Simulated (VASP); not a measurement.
A run of VASP 6.6.1 is set up as follows.

Contents of INCAR:

```
SYSTEM = Si3N
PREC = Accurate ; ENCUT = 1000
EDIFF = 1E-6 ; ISMEAR = 0
SIGMA = 0.05 ; LREAL = .False.
LASPH = .True. ; NELM = 120
ALGO = Normal ; ISIF = 2
LWAVE = .False. ; LCHARG = .False.
LDIPOL = .True. ; IDIPOL = 3
DIPOL = 0.5 0.5 0.321 ; GGA = PE
IVDW = 12 ; NBANDS = 27
GGA_COMPAT = .False. ; NELMDL = -8
```

File KPOINTS:

```
regular mesh
0
Gamma
  7 5 1
  0 0 0
```

POSCAR

```
Si3N
1.0
    3.8333442755      0.0000000000      0.0000000000
    0.0000000000      5.4211674636      0.0000000000
    0.0000000000      0.0000000000     22.4877586337
Si N
6 2
Direct
    0.5000000000      0.0000000000      0.1778745523
    0.0000000000      0.2500000000      0.1778745523
    0.0000000000      0.5038839981      0.2608672216
    0.5000000000      0.7461160019      0.2608672216
    0.5000000000      0.0086033066      0.3418641564
    0.0000000000      0.2413966934      0.3418641564
    0.5000000000      0.5086033066      0.4797169344
    0.5000000000      0.5086033066      0.5286324363
```

Potentials or basis: VASP PAW PBE potentials, release 64 (Si, N_h).

Launch:

```bash
$ cat potpaw_PBE.64/Si/POTCAR potpaw_PBE.64/N_h/POTCAR > POTCAR
$ mpirun -np 1 vasp_std > vasp.out
```

(1) Predict the band gap on the k mesh.

(2) Predict the largest force.

(3) Predict the dispersion energy per atom.

Results:

(1) zero (bands 17 and 18 overlap by 0.26 eV).

(2) 0.552 eV/Å.

(3) -0.204 eV.

The PBE+D3(BJ) single point behind this (8 atoms in its input) needed 21 min on one MPI rank of AMD EPYC 7R43 (Zen 3). The host was shared with other jobs, which can slow a run.
